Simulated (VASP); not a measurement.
# Al4ZnO7 (a cell with a defect) in VASP: further runs, part 2 of 2

VASP 6.6.1.

### 3 Single point, PBEsol

Contents of INCAR:

```
SYSTEM = Al4ZnO7
  PREC = Accurate
  ENCUT = 520
  EDIFF = 1E-6
  ISMEAR = 0
  SIGMA = 0.01
  LREAL = .FALSE.
  LASPH = .TRUE.
  NELM = 120
  ALGO = Normal
  ISIF = 2
  LWAVE = .FALSE.
  LCHARG = .FALSE.
  GGA = PS
  NBANDS = 45
  GGA_COMPAT = .FALSE.
```

Contents of KPOINTS:

```
Automatic mesh
0
Gamma
  2 2 2
  0.5 0.5 0.5
```

Contents of POSCAR:

```
Al4ZnO7
1.0
    0.0000000000      4.0454030000      4.0454030000
    4.0454030000      0.0000000000      4.0454030000
    4.0454030000      4.0454030000      0.0000000000
Zn Al O
1 4 7
Direct
    0.8704660000      0.8747390000      0.8788590000
    0.5045200000      0.4942100000      0.5007050000
    0.5017660000      0.5060060000      0.9997520000
    0.4980340000      0.0059550000      0.4928910000
    0.0036020000      0.4923050000      0.4962610000
    0.2589520000      0.2600930000      0.7069910000
    0.2653770000      0.7148520000      0.2611390000
    0.7167990000      0.2633460000      0.2593940000
    0.7353580000      0.7390030000      0.2942300000
    0.7361380000      0.7350420000      0.7385730000
    0.7406490000      0.2922820000      0.7341890000
    0.2952580000      0.7374170000      0.7325550000
```

Potentials or basis: VASP PAW PBE potentials, release 64 (Zn, Al, O).

Started as:

```sh
$ cat potpaw_PBE.64/Zn/POTCAR potpaw_PBE.64/Al/POTCAR potpaw_PBE.64/O/POTCAR > POTCAR
$ mpirun -np 1 vasp_std > vasp.out
```

OUTCAR:

```text
SYSTEM = Al4ZnO7
   PREC = Accurate
   ENCUT = 520
   EDIFF = 1E-6
   ISMEAR = 0
   LREAL = .FALSE.
   LASPH = .TRUE.
   NELM = 120
   ISIF = 2
   GGA = PS

 ion  position               nearest neighbor table
   1  0.870  0.875  0.879-  10 1.94   9 1.94  11 1.95  12 1.98
   2  0.505  0.494  0.501-  11 1.91   8 1.92  12 1.93   9 1.93   7 1.94   6 1.95   4 2.83   5 2.84
                             3 2.84   3 2.88   5 2.88   4 2.89
   3  0.502  0.506  1.000-  10 1.88   7 1.91  12 1.92   8 1.92  11 1.94   2 2.84   4 2.84   5 2.85
                             5 2.88   4 2.88   2 2.88
   4  0.498  0.006  0.493-   9 1.89   6 1.90  12 1.92   8 1.93  10 1.96   5 2.81   2 2.83   3 2.84
                             3 2.88   2 2.89   5 2.92
   5  0.004  0.492  0.496-  11 1.88   6 1.89   9 1.91   7 1.96  10 1.97   4 2.81   2 2.84   3 2.85
                             3 2.88   2 2.88   4 2.92
   6  0.259  0.260  0.707-   5 1.89   4 1.90   2 1.95
   7  0.265  0.715  0.261-   3 1.91   2 1.94   5 1.96
   8  0.717  0.263  0.259-   2 1.92   3 1.92   4 1.93
   9  0.735  0.739  0.294-   4 1.89   5 1.91   2 1.93   1 1.94
  10  0.736  0.735  0.739-   3 1.88   1 1.94   4 1.96   5 1.97
  11  0.741  0.292  0.734-   5 1.88   2 1.91   3 1.94   1 1.95
  12  0.295  0.737  0.733-   4 1.92   3 1.92   2 1.93   1 1.98

  LATTYP: Found a face centered cubic cell.
 ALAT       =     8.0908060000

  Lattice vectors:

 A1 = (   0.0000000000,   4.0454030000,   4.0454030000)
 A2 = (   4.0454030000,   0.0000000000,   4.0454030000)
 A3 = (   4.0454030000,   4.0454030000,   0.0000000000)

Analysis of symmetry for initial positions (statically):
[... 5 lines left out ...]
 face centered cubic supercell.

 Subroutine GETGRP returns: Found  1 space group operations
 (whereof  1 operations were pure point group operations)
 out of a pool of 48 trial point group operations.

The static configuration has the point symmetry C_1 .

Analysis of symmetry for dynamics (positions and initial velocities):
[... 5 lines left out ...]
 face centered cubic supercell.

 Subroutine GETGRP returns: Found  1 space group operations
 (whereof  1 operations were pure point group operations)
 out of a pool of 48 trial point group operations.

The dynamic configuration has the point symmetry C_1 .

 Subroutine INISYM returns: Found  1 space group operations
 (whereof  1 operations are pure point group operations),
 and found     1 'primitive' translations

----------------------------------------------------------------------------------------

                                     Primitive cell

  volume of cell :     132.4083

  direct lattice vectors                    reciprocal lattice vectors
     0.000000000  4.045403000  4.045403000    -0.123597080  0.123597080  0.123597080
     4.045403000  0.000000000  4.045403000     0.123597080 -0.123597080  0.123597080
     4.045403000  4.045403000  0.000000000     0.123597080  0.123597080 -0.123597080

  length of vectors
     5.721063788  5.721063788  5.721063788     0.214076423  0.214076423  0.214076423

  position of ions in fractional coordinates (direct lattice)
     0.870466000  0.874739000  0.878859000
     0.504520000  0.494210000  0.500705000
     0.501766000  0.506006000  0.999752000
     0.498034000  0.005955000  0.492891000
     0.003602000  0.492305000  0.496261000
     0.258952000  0.260093000  0.706991000
     0.265377000  0.714852000  0.261139000
     0.716799000  0.263346000  0.259394000
     0.735358000  0.739003000  0.294230000
     0.736138000  0.735042000  0.738573000
[... 64 lines left out ...]
   total plane-waves  NPLWV = 110592
   dimension x,y,z NGX =    48 NGY =   48 NGZ =   48
   dimension x,y,z NGXF=    96 NGYF=   96 NGZF=   96
   ions per type =               1   4   7
   NGX,Y,Z   is equivalent  to a cutoff of  13.95, 13.95, 13.95 a.u.
   NGXF,Y,Z  is equivalent  to a cutoff of  27.90, 27.90, 27.90 a.u.
 SYSTEM =  Al4ZnO7
   PREC   = accura    normal or accurate (medium, high low for compatibility)
   ISTART =      0    job   : 0-new  1-cont  2-samecut
   ICHARG =      2    charge: 1-file 2-atom 10-const
   ISPIN  =      1    spin polarized calculation?
   LNONCOLLINEAR =      F non collinear calculations
   LSORBIT =      F    spin-orbit coupling
   LASPH  =      T    aspherical Exc in radial PAW
   ENCUT  =  520.0 eV  38.22 Ry    6.18 a.u.  10.64 10.64 10.64*2*pi/ulx,y,z
   NELM   =    120;   NELMIN=  2; NELMDL= -5     # of ELM steps
   EDIFF  = 0.1E-05   stopping-criterion for ELM
   LREAL  =      F    real-space projection
   EDIFFG = 0.1E-04   stopping-criterion for IOM
   NSW    =      0    number of steps for IOM
   IBRION =     -1    ionic relax: 0-MD 1-quasi-New 2-CG
   NFREE  =      0    steps in history (QN), initial steepest desc. (CG)
   ISIF   =      2    stress and relaxation
   ISYM   =      2    0-nonsym 1-usesym 2-fastsym
   POTIM  = 0.5000    time-step for ionic-motion
   TEBEG  =    0.0;   TEEND  =   0.0 temperature during run
   PSTRESS=    0.0 pullay stress
   NELECT =      66.0000    total number of electrons
   NUPDOWN=      -1.0000    fix difference up-down
   EMIN   =  10.00;   EMAX   =-10.00  energy-range for DOS
   EFERMI =   0.00;   METHOD = LEGACY
   ISMEAR =     0;   SIGMA  =   0.01  broadening in eV -4-tet -1-fermi 0-gaus
   EFERMI_NEDOS =   21; number of points for ismear=-14 and -15
   IALGO  =     38    algorithm
   IMIX   =      4    mixing-type and parameters
     AMIX     =   0.40;   BMIX     =  1.00
     AMIX_MAG =   1.60;   BMIX_MAG =  1.00
  volume/ion in A,a.u.               =      11.03        74.46
  Fermi-wavevector in a.u.,A,eV,Ry     =   1.298029  2.452919 22.924170  1.684879
  Thomas-Fermi vector in A             =   2.429383
   LORBIT       =      0    0 simple, 1 ext, 2 COOP (PROOUT), +10 PAW based schemes
   GGA     = PS    functional components
   LHFCALC =     F    Hartree Fock is set to
   AEXX    =    0.0000 exact exchange contribution
   IVDW    =     0    specifies the selected vdW correction
   LEPSILON=     F    determine dielectric tensor
   LRPA    =     F    only Hartree local field effects (RPA)
 non-spin polarized calculation
 Gauss-broadening in eV      SIGMA  =   0.01
  energy-cutoff  :      520.00
  volume of cell :      132.41
 maximum number of plane-waves:      3590
 NGX is ok and might be reduce to    48
   NGX = 21   NGY = 21   NGZ = 21

 number of electron      65.9999999 magnetization

 Free energy of the ion-electron system (eV)
  ---------------------------------------------------
  ext. energy  EPLUGINS =         0.00000000
  ---------------------------------------------------
  free energy    TOTEN  =       -83.45363061 eV

  energy without entropy =      -83.45363061  energy(sigma->0) =      -83.45363061

 E-fermi :   3.6706     XC(G=0): -10.5611

 val. band max:        3.5836189550   @ k =   0.2500   0.2500   0.2500
 cond. band min:       4.2816756235   @ k =   0.2500   0.0000   0.0000
 fundamental gap:      0.6980566686
 Fermi energy:         3.6705806017

 k-point     1 :       0.2500    0.2500    0.2500
  band No.  band energies     occupation
      1     -15.6682      2.00000
      2     -14.2454      2.00000
      3     -14.0897      2.00000
      4     -13.9662      2.00000
      5     -13.1880      2.00000
      6     -12.7678      2.00000
[... 757 lines left out ...]
     44      14.6223      0.00000
     45      14.8970      0.00000

------------------------ aborting loop because EDIFF is reached ----------------------------------------

  FORCE on cell =-STRESS in cart. coord.  units (eV):
  Direction    XX          YY          ZZ          XY          YZ          ZX
  --------------------------------------------------------------------------------------
  -------------------------------------------------------------------------------------
  Total       -4.0087749     -3.9765079     -3.6271119     -3.1433978     -3.4671049     -3.3712912
  in kB      -48.5072757    -48.1168360    -43.8890487    -38.0359756    -41.9529202    -40.7935475
  external PRESSURE =     -46.8377201 kB  Pullay stress =       0.0000000 kB

 VOLUME and BASIS-vectors are now :
 -----------------------------------------------------------------------------
  energy-cutoff  :      520.00
  volume of cell :      132.41
      direct lattice vectors                 reciprocal lattice vectors
     0.000000000  4.045403000  4.045403000    -0.123597080  0.123597080  0.123597080
     4.045403000  0.000000000  4.045403000     0.123597080 -0.123597080  0.123597080
     4.045403000  4.045403000  0.000000000     0.123597080  0.123597080 -0.123597080

 POSITION                                       TOTAL-FORCE (eV/Angst)
 -----------------------------------------------------------------------------------
      7.09401      7.07672      7.06006        -0.576521     -0.167804     -0.075092
      4.02483      4.06654      4.04027        -0.572686     -1.281548     -0.893246
      6.09140      6.07425      4.07684         0.851543      0.772421      4.104276
      2.01803      4.00869      2.03884         0.733294      4.636208      0.720071
      3.99915      2.02215      2.00614         4.706006      0.828779      1.357438
      3.91224      3.90763      2.09975        -1.780124     -1.534138     -0.068585
      3.94828      2.12997      3.96542        -1.830296     -0.284335     -1.990427
      2.11469      3.94909      3.96508        -0.247282     -1.725231     -1.864904
      4.17984      4.16510      5.96438        -0.535790     -0.233179     -0.216425
      5.96137      5.96580      5.95152        -0.379887     -0.414619      0.033605
      4.15249      5.96631      4.17862        -0.225050     -0.353129     -0.530508
      5.94663      4.15792      4.17759        -0.143207     -0.243425     -0.576202
 -----------------------------------------------------------------------------------
    total drift:                                0.000113      0.000287     -0.000273

  FREE ENERGIE OF THE ION-ELECTRON SYSTEM (eV)
  ---------------------------------------------------
  free  energy   TOTEN  =       -83.4536306082 eV

  energy  without entropy=      -83.4536306082  energy(sigma->0) =      -83.45363061
```

It took 87 s on 1 thread of AMD EPYC 9R45 (Zen 5), shared host; peak memory 0.32 GiB.

What came out:

| Quantity | Value |
| --- | --- |
| Free energy | -83.4536 eV |
| Pressure | -4.7 GPa |
| Largest force | 4.967 eV/Å |
| Band gap on the k mesh | 0.70 eV |

Forces on the atoms (eV/Å):
```
Zn  -0.577 -0.168 -0.075
Al  -0.573 -1.282 -0.893
Al   0.852  0.772  4.104
Al   0.733  4.636  0.720
Al   4.706  0.829  1.357
O   -1.780 -1.534 -0.069
O   -1.830 -0.284 -1.990
O   -0.247 -1.725 -1.865
O   -0.536 -0.233 -0.216
O   -0.380 -0.415  0.034
O   -0.225 -0.353 -0.531
O   -0.143 -0.243 -0.576
```

Caveat: the k points lie up to 0.67 Å⁻¹ apart; the PAW data sets were made with another functional, which shifts forces and pressure a little.
